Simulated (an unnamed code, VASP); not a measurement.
SrSc3Zn in VASP and in the unnamed code

```
CELL_PARAMETERS angstrom
5.26151 0.00000 0.00000
0.00000 5.26151 0.00000
0.00000 0.00000 5.26151
ATOMIC_POSITIONS crystal
Sr 0.50000 0.50000 0.50000
Sc 0.50000 0.50000 0.00000
Sc 0.00000 0.50000 0.50000
Sc 0.50000 0.00000 0.50000
Zn 0.00000 0.00000 0.00000
```

Change from the starting cell: species swapped into the NaWO3 type (Pm-3m, No. 221).

Alike in both runs: functional PBE; k mesh 8 × 8 × 8; occupations gaussian, width 0.1 eV; no spin polarisation.

The unnamed code relaxed the structure, and its values are those at the end. VASP's run is a single point on that final structure, the one shown.

|  | VASP | unnamed code |
| --- | --- | --- |
| version | VASP 6.6.1 | unnamed code |
| potentials or method | VASP PAW PBE potentials, release 64 (Sr_sv, Sc_sv, Zn), cutoff 520 eV | scalar-relativistic, plane waves, PAW |
| valence electrons in the cell | 55 | 55 |

|  | VASP | unnamed code | unnamed code less VASP |
| --- | --- | --- | --- |
| gap on the k mesh at the Fermi level (eV) | none | none | - |
| pressure (GPa) | 0.2 | 0.0 | -0.18 |

A gap of «none» marks a metal or a gap that the smearing closes. With one functional, cell and mesh, what is left measures potentials, basis and numerics.

Cost of the runs:

|  | VASP | unnamed code |
| --- | --- | --- |
| wall time | not given | 53 s |
| run on | 1 core | 1 thread |
| processor | Intel Xeon Platinum 8488C (Sapphire Rapids) | Arm Neoverse V1 |
| launch command | `mpirun -np 1 vasp_std > vasp.out` | `dft run input.yaml --threads 1 --pin off --max-ram 2560MiB --backend cpu --events-out ev --progress --plain --runs-dir out` |

Each time is that of a single run on a host shared with other jobs, which can slow it. The unnamed code's time covers its whole relaxation, of 4 steps. The unnamed code was a development build.
